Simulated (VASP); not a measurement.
# BP (F-43m) in VASP: single point with LDA

Aim: the single point of BP with LDA.

Everything below comes from runs of VASP 6.6.1. Logs are shortened: lines on timing, memory, paths and dates and some standing lists are left out, and cuts for length are marked.

### Step 1. The cell of the first run

The structure is cubic, space group F-43m (No. 216). Conventional cell: a = 4.538 Å, b = 4.538 Å, c = 4.538 Å, α = 90.00°, β = 90.00°, γ = 90.00°. B (site symmetry -43m) has 4 P at 1.97 Å within 2.6 Å. P (site symmetry -43m) has 4 B at 1.97 Å within 2.6 Å.

### Step 2. Single point, LDA

INCAR reads:

```
ALGO = Normal ; EDIFF = 1E-6
ENCUT = 520 ; GGA = CA
ISIF = 2 ; ISMEAR = 0
ISYM = 0 ; LASPH = True
LCHARG = False ; LREAL = False
LWAVE = False ; NBANDS = 16
NELM = 80 ; PREC = Accurate
SIGMA = 0.05
```

KPOINTS reads:

```
k-points
0
Gamma
  12 12 10
```

POSCAR reads:

```
BP
1.0
    0.0000000000     -2.2690000000     -2.2690000000
   -2.2690000000      0.0000000000     -2.2690000000
    2.2690000000      2.2690000000     -4.5380000000
B P
2 2
Direct
    0.5000000000      0.5000000000      0.5000000000
    0.0000000000      0.0000000000      0.0000000000
    0.3750000000      0.3750000000      0.8750000000
    0.8750000000      0.8750000000      0.3750000000
```

Potentials or basis: VASP PAW LDA potentials, release 64 (B, P).

The run is started by

```sh
$ cat potpaw_LDA.64/B/POTCAR potpaw_LDA.64/P/POTCAR > POTCAR
$ mpirun -np 1 vasp_std > vasp.out
```

OUTCAR:

```text
EDIFF = 1E-6
   ENCUT = 520
   GGA = CA
   ISIF = 2
   ISMEAR = 0
   ISYM = 0
   LASPH = True
   LREAL = False
   NELM = 80
   PREC = Accurate

 ion  position               nearest neighbor table
   1  0.500  0.500  0.500-   3 1.97   4 1.97   4 1.97   4 1.97
   2  0.000  0.000  0.000-   3 1.97   4 1.97   3 1.97   3 1.97
   3  0.375  0.375  0.875-   2 1.97   2 1.97   1 1.97   2 1.97
   4  0.875  0.875  0.375-   1 1.97   1 1.97   1 1.97   2 1.97

IMPORTANT INFORMATION: All symmetrisations will be switched off!
NOSYMM: (Re-)initialisation of all symmetry stuff for point group C_1.

----------------------------------------------------------------------------------------

                                     Primitive cell

  volume of cell :      46.7265

  direct lattice vectors                    reciprocal lattice vectors
     0.000000000 -2.269000000 -2.269000000     0.110180696 -0.330542089 -0.110180696
    -2.269000000  0.000000000 -2.269000000    -0.330542089  0.110180696 -0.110180696
     2.269000000  2.269000000 -4.538000000     0.110180696  0.110180696 -0.110180696

  length of vectors
     3.208850573  3.208850573  5.557892226     0.365428029  0.365428029  0.190838564

  position of ions in fractional coordinates (direct lattice)
     0.500000000  0.500000000  0.500000000
     0.000000000  0.000000000  0.000000000
     0.375000000  0.375000000  0.875000000
     0.875000000  0.875000000  0.375000000

  ion indices of the primitive-cell ions
   primitive index   ion index
                 1           1
                 2           2
                 3           3
                 4           4

----------------------------------------------------------------------------------------

 KPOINTS: k-points

Automatic generation of k-mesh.
 Grid dimensions read from file:
 generate k-points for:   12   12   10

 Generating k-lattice:

  Cartesian coordinates                     Fractional coordinates (reciprocal lattice)
     0.009181725 -0.027545174 -0.009181725     0.083333333  0.000000000  0.000000000
    -0.027545174  0.009181725 -0.009181725     0.000000000  0.083333333  0.000000000
     0.011018070  0.011018070 -0.011018070     0.000000000  0.000000000  0.100000000

  Length of vectors
     0.030452336  0.030452336  0.019083856

  Shift w.r.t. Gamma in fractional coordinates (k-lattice)
     0.000000000  0.000000000  0.000000000

[... 71 lines left out ...]
   NELM   =     80;   NELMIN=  2; NELMDL= -5     # of ELM steps
   EDIFF  = 0.1E-05   stopping-criterion for ELM
   LREAL  =      F    real-space projection
   EDIFFG = 0.1E-04   stopping-criterion for IOM
   NSW    =      0    number of steps for IOM
   IBRION =     -1    ionic relax: 0-MD 1-quasi-New 2-CG
   NFREE  =      0    steps in history (QN), initial steepest desc. (CG)
   ISIF   =      2    stress and relaxation
   ISYM   =      0    0-nonsym 1-usesym 2-fastsym
   POTIM  = 0.5000    time-step for ionic-motion
   TEBEG  =    0.0;   TEEND  =   0.0 temperature during run
   PSTRESS=    0.0 pullay stress
   NELECT =      16.0000    total number of electrons
   NUPDOWN=      -1.0000    fix difference up-down
   EMIN   =  10.00;   EMAX   =-10.00  energy-range for DOS
   EFERMI =   0.00;   METHOD = LEGACY
   ISMEAR =     0;   SIGMA  =   0.05  broadening in eV -4-tet -1-fermi 0-gaus
   EFERMI_NEDOS =   21; number of points for ismear=-14 and -15
   IALGO  =     38    algorithm
   IMIX   =      4    mixing-type and parameters
     AMIX     =   0.40;   BMIX     =  1.00
     AMIX_MAG =   1.60;   BMIX_MAG =  1.00
  volume/ion in A,a.u.               =      11.68        78.83
  Fermi-wavevector in a.u.,A,eV,Ry     =   1.145320  2.164342 17.847562  1.311759
  Thomas-Fermi vector in A             =   2.282009
   LORBIT       =      0    0 simple, 1 ext, 2 COOP (PROOUT), +10 PAW based schemes
   GGA     = CA    functional components
   LHFCALC =     F    Hartree Fock is set to
   AEXX    =    0.0000 exact exchange contribution
   IVDW    =     0    specifies the selected vdW correction
   LEPSILON=     F    determine dielectric tensor
   LRPA    =     F    only Hartree local field effects (RPA)
 non-spin polarized calculation
 Gauss-broadening in eV      SIGMA  =   0.05
  energy-cutoff  :      520.00
  volume of cell :       46.73
 maximum number of plane-waves:      1278
   NGX = 11   NGY = 11   NGZ = 21

 number of electron      16.0000002 magnetization

 Free energy of the ion-electron system (eV)
  ---------------------------------------------------
  ext. energy  EPLUGINS =         0.00000000
  ---------------------------------------------------
  free energy    TOTEN  =       -28.77488986 eV

  energy without entropy =      -28.77488986  energy(sigma->0) =      -28.77488986

 E-fermi :   7.6207     XC(G=0): -11.0880

 val. band max:        7.4059914377   @ k =   0.0000   0.0000   0.0000
 cond. band min:       8.5941954734   @ k =  -0.4167   0.0000   0.4000
 fundamental gap:      1.1882040357
 Fermi energy:         7.6207246577

 k-point     1 :       0.0000    0.0000    0.0000
  band No.  band energies     occupation
      1      -7.9842      2.00000
      2      -4.6528      2.00000
      3      -1.6038      2.00000
      4       5.6576      2.00000
      5       5.6576      2.00000
      6       7.4060      2.00000
[... 433 lines left out ...]
      3      -0.0653      2.00000
      4       1.9851      2.00000
      5       2.7064      2.00000
      6       3.6299      2.00000
[... 8 lines left out ...]
     15      14.6315      0.00000
     16      17.4382      0.00000

 [... further k-points ...]

------------------------ aborting loop because EDIFF is reached ----------------------------------------

  FORCE on cell =-STRESS in cart. coord.  units (eV):
  Direction    XX          YY          ZZ          XY          YZ          ZX
  --------------------------------------------------------------------------------------
  -------------------------------------------------------------------------------------
  Total       -1.5517264     -1.5517264     -1.5517847     -0.0001942      0.0001276      0.0001280
  in kB      -53.2062014    -53.2062029    -53.2082003     -0.0066588      0.0043769      0.0043884
  external PRESSURE =     -53.2068682 kB  Pullay stress =       0.0000000 kB

 VOLUME and BASIS-vectors are now :
 -----------------------------------------------------------------------------
  energy-cutoff  :      520.00
  volume of cell :       46.73
      direct lattice vectors                 reciprocal lattice vectors
     0.000000000 -2.269000000 -2.269000000     0.110180696 -0.330542089 -0.110180696
    -2.269000000  0.000000000 -2.269000000    -0.330542089  0.110180696 -0.110180696
     2.269000000  2.269000000 -4.538000000     0.110180696  0.110180696 -0.110180696

 POSITION                                       TOTAL-FORCE (eV/Angst)
 -----------------------------------------------------------------------------------
      0.00000      0.00000     -4.53800        -0.000035     -0.000035      0.000032
      0.00000      0.00000      0.00000        -0.000035     -0.000035      0.000032
      1.13450      1.13450     -5.67250         0.000035      0.000035     -0.000032
     -1.13450     -1.13450     -5.67250         0.000035      0.000035     -0.000032
 -----------------------------------------------------------------------------------
    total drift:                                0.000017      0.000017     -0.000001

  FREE ENERGIE OF THE ION-ELECTRON SYSTEM (eV)
  ---------------------------------------------------
  free  energy   TOTEN  =       -28.7748898584 eV

  energy  without entropy=      -28.7748898584  energy(sigma->0) =      -28.77488986
```

OSZICAR:

```text
N       E                     dE             d eps       ncg     rms          rms(c)
DAV:   1     0.281168790556E+02    0.28117E+02   -0.70280E+03 23168   0.896E+02
DAV:   2    -0.281720648697E+02   -0.56289E+02   -0.51097E+02 32608   0.153E+02
DAV:   3    -0.304084132236E+02   -0.22363E+01   -0.22227E+01 31696   0.284E+01
DAV:   4    -0.304243517884E+02   -0.15939E-01   -0.15936E-01 28096   0.290E+00
DAV:   5    -0.304245363476E+02   -0.18456E-03   -0.18456E-03 31696   0.304E-01    0.104E+01
DAV:   6    -0.290177476902E+02    0.14068E+01   -0.13915E+00 29544   0.745E+00    0.567E+00
DAV:   7    -0.287974517159E+02    0.22030E+00   -0.46167E-01 31136   0.387E+00    0.157E+00
DAV:   8    -0.287751365236E+02    0.22315E-01   -0.44693E-02 28328   0.133E+00    0.292E-01
DAV:   9    -0.287748644269E+02    0.27210E-03   -0.27832E-03 31016   0.349E-01    0.115E-01
DAV:  10    -0.287748820045E+02   -0.17578E-04   -0.16717E-04 27264   0.763E-02    0.371E-02
DAV:  11    -0.287748907013E+02   -0.86968E-05   -0.24910E-05 30088   0.279E-02    0.411E-02
DAV:  12    -0.287748898584E+02    0.84290E-06   -0.32055E-06 26088   0.104E-02
   1 F= -.28774890E+02 E0= -.28774890E+02  d E =-.574022E-12
```

It took 3.8 min on 1 thread of Intel Xeon Platinum 8375C at 2.90GHz (Ice Lake), shared host; peak memory 0.5 GiB.

Results:

```yaml
Free_energy: -28.7749 eV
Pressure: -5.3 GPa
Band_gap_on_the_k_mesh: 1.19 eV
```

Levels at points of the mesh, in eV from the valence-band top:
```tsv
k point	band 6	band 7	band 8	band 9	band 10	band 11
(0.00, 0.00, 0.00)	0.00	0.00	0.00	3.38	3.38	3.38
(0.50, 0.00, 0.00)	-4.76	-3.18	-3.18	2.47	2.47	6.34
(0.00, 0.50, 0.00)	-4.76	-3.18	-3.18	2.47	2.47	6.34
(0.50, 0.50, 0.00)	-4.11	-1.75	-1.75	1.30	1.55	3.78
(0.00, 0.00, 0.50)	-1.11	-1.11	-1.11	3.98	3.98	4.73
(0.50, 0.00, 0.50)	-4.11	-1.75	-1.75	1.30	1.55	3.78
(0.00, 0.50, 0.50)	-4.11	-1.75	-1.75	1.30	1.55	3.78
(0.50, 0.50, 0.50)	-4.76	-3.18	-3.18	2.47	2.47	6.34
```

Caveat: the cell stands under tension.
